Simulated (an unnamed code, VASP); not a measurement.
One calculation of SnO, two programs

```
Sn O
1.0
     3.82017    0.00000    0.00000
     0.00000    3.82017    0.00000
     0.00000    0.00000   22.22607
Sn O
4 4
Direct
  0.50000 0.00000 0.20246
  0.00000 0.50000 0.30878
  0.12500 0.62500 0.47840
  0.62500 0.12500 0.58472
  0.00000 0.00000 0.25562
  0.50000 0.50000 0.25562
  0.62500 0.62500 0.53156
  0.12500 0.12500 0.53156
```

Alike in both runs: task single point; functional PBE; dispersion D3(BJ); k mesh 7 × 7 × 1; occupations gaussian, width 0.05 eV; no spin polarisation.

|  | VASP | unnamed code |
| --- | --- | --- |
| version | VASP 6.6.1 | unnamed code |
| potentials or method | VASP PAW PBE potentials, release 64 (Sn_d, O_h) | scalar-relativistic, plane waves, PAW |
| plane-wave cutoff (eV) | 1000 | 420 |
| valence electrons in the cell | 80 | 80 |

```tsv
	VASP	unnamed code	unnamed code less VASP
gap on the k mesh at the Fermi level (eV)	2.07	2.08	+0.006
least direct gap on the mesh (eV)	2.33	2.34	+0.009
rms of the force components (eV/Å)	0.062	0.081	+0.0192
```

The unnamed code's warnings: xc potential rough in thin density.

Time and hardware:

- unnamed code: 33 s of wall time on 2 threads of an Arm Neoverse N1, started by `dft run input.yaml --threads 2 --pin off --max-ram 6144MiB --backend cpu --events-out ev --progress --plain --runs-dir out`.

Each run was timed once on a host shared with other jobs, which can slow it. A time includes anything else that the run computed. The unnamed code was a development build.
